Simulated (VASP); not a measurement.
A run of VASP 6.6.1 is set up as follows.

Contents of INCAR:

```
SYSTEM = Mn
PREC = Accurate
ENCUT = 520
EDIFF = 1E-6
ISMEAR = -1
SIGMA = 0.05
LREAL = .False.
LASPH = .True.
NELM = 150
ALGO = Normal
ISIF = 2
LWAVE = .False.
LCHARG = .False.
ISPIN = 2
MAGMOM = 0.934 -0.934
LORBIT = 11
LMAXMIX = 4
GGA = PS
NBANDS = 24
```

File KPOINTS:

```
regular mesh
0
Gamma
  21 21 15
  0 0 0
```

File POSCAR:

```
Mn
1.0
    2.4747857979      0.0000000000      0.0000000000
    0.0000000000      2.4747857979      0.0000000000
    0.0000000000      0.0000000000      3.4368221327
Mn
2
Direct
    0.0000000000      0.0000000000      0.0000000000
    0.5000000000      0.5000000000      0.5000000000
```

Potentials or basis: VASP PAW PBE potentials, release 64 (Mn_pv).

The run is started by

```sh
$ cat potpaw_PBE.64/Mn_pv/POTCAR > POTCAR
$ mpirun -np 1 vasp_std > vasp.out
```

Task: Estimate the site moments.

Result: Mn +0.99, -0.99 μB.

Task: Estimate the band gap on the k mesh.

Result: Zero (filled and empty bands overlap).

Task: What does it give for the pressure?

Result: 0.4 GPa.

Task: Predict the net moment.

Result: 0.00 μB per cell.

Stress tensor (GPa, compression positive):
```
0.48 0.00 0.00
0.00 0.48 0.00
0.00 0.00 0.24
```

Caveat: the antiferromagnetic order is the one typed at the start, and another may lie lower; the PAW data sets were made with another functional, which shifts forces and pressure a little.

Run time: the PBEsol single point behind this (2 atoms in its input) took 7.7 min of wall time on one MPI rank of Intel Xeon 8259CL. The host was shared with other jobs.
